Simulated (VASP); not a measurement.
The system is Cu.

```
Cu
1.0
    -1.44279    1.44279    1.37608
     1.44279   -1.44279    1.37608
     1.44279    1.44279   -1.37608
Cu
1
Direct
  0.00000 0.00000 0.00000
```

```yaml
Program: VASP 6.6.1
Task: relaxation of cell and atoms
Functional: PBEsol
Dispersion: D3(BJ)
Potentials_or_basis: VASP PAW PBE potentials, release 64 (Cu)
Cutoff: 600 eV
k_mesh: 14 × 14 × 14
Occupations: fermi-dirac, width 0.15 eV
Spin: no spin polarisation
```

At the start: pressure -8.1 GPa; volume 11.46 Å³/atom.

Task: Where does the relaxation end?

Result: Over 3 steps the energy falls by 14.8 meV/atom and the volume is 10.90 Å³/atom (-4.8 %); space group I4/mmm (No. 139, to 0.1 Å) before and after.

The path:
```
step  energy change (eV)  largest force (eV/Å)  pressure (GPa)  volume (Å³)
   1              0.0000                0.0000           -8.11        11.46
   2             -0.0066                0.0000            7.19        10.52
   3             -0.0148                0.0000           -0.02        10.90
```

Final structure:
```yaml
crystal:
  lattice:
    - [-1.41945, 1.41945, 1.35305]
    - [1.41945, -1.41945, 1.35305]
    - [1.41945, 1.41945, -1.35305]
  atoms:
    - { symbol: Cu, position: [0.00000, 0.00000, 0.00000] }
```

Caveat: the PAW data sets were made with another functional, which shifts forces and pressure a little.

Timing: the PBEsol+D3(BJ) cell relaxation behind this needed 32 s of wall time on one MPI rank of Intel Xeon 8481C. Launch command: `mpirun -np 1 vasp_std > vasp.out`. The host was shared with other jobs, which can slow a run.
